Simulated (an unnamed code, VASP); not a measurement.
## Two plane-wave programs on MgH12Cl2O6

```
CELL_PARAMETERS angstrom
6.26583 0.00000 0.00000
0.00000 6.26583 0.00000
0.00000 0.00000 6.26583
ATOMIC_POSITIONS crystal
O 0.93449 0.26622 0.76848
O 0.53509 0.82751 0.12594
O 0.12276 0.38249 0.23705
O 0.75885 0.49964 0.04825
O 0.10898 0.89838 0.92732
O 0.22154 0.65573 0.50712
H 0.96009 0.36233 0.64736
H 0.84803 0.15232 0.69957
H 0.62194 0.70817 0.05539
H 0.63973 0.94139 0.15095
H 0.99613 0.42909 0.15327
H 0.15934 0.23713 0.19467
H 0.79845 0.40842 0.92103
H 0.69089 0.40315 0.15545
H 0.09200 0.03090 0.84459
H 0.14329 0.78878 0.82175
H 0.10065 0.75711 0.48104
H 0.18471 0.52386 0.40893
Mg 0.51538 0.69866 0.42012
Cl 0.57338 0.33578 0.44505
Cl 0.82362 0.89328 0.49949
```

Alike in both runs: functional LDA; k mesh 1 × 1 × 1; occupations fermi-dirac, width 0.05 eV; no spin polarisation.

The unnamed code relaxed the structure, and its values are those at the end. VASP's run is a single point on that final structure, the one shown.

|  | VASP | unnamed code |
| --- | --- | --- |
| version | VASP 6.6.1 | unnamed code |
| potentials or method | VASP PAW LDA potentials, release 64 (O, H, Mg, Cl) | scalar-relativistic, plane waves, PAW |
| plane-wave cutoff (eV) | 520 | 420 |
| valence electrons in the cell | 64 | 72 |

|  | VASP | unnamed code | unnamed code less VASP |
| --- | --- | --- | --- |
| rms of the force components (eV/Å) | 0.132 | 0.116 | -0.0165 |

LDA's correlation is that of Perdew and Zunger in VASP and of Perdew and Wang (1992) in the unnamed code. VASP's potentials hold 64 valence electrons a cell and the unnamed code's 72, so a difference there can come from the potentials and not from the codes.

Time and hardware:

- unnamed code: 19 s of wall time on 1 thread (processor not recorded), started by `dft run input.yaml --threads 1 --pin off --max-ram 3072MiB --backend cpu --events-out ev --progress --plain --runs-dir out`.

Each run was timed once on a shared host, so it is rough. The unnamed code's time covers its whole relaxation, of 14 steps. The unnamed code was a development build. These times show the scale of the cost.
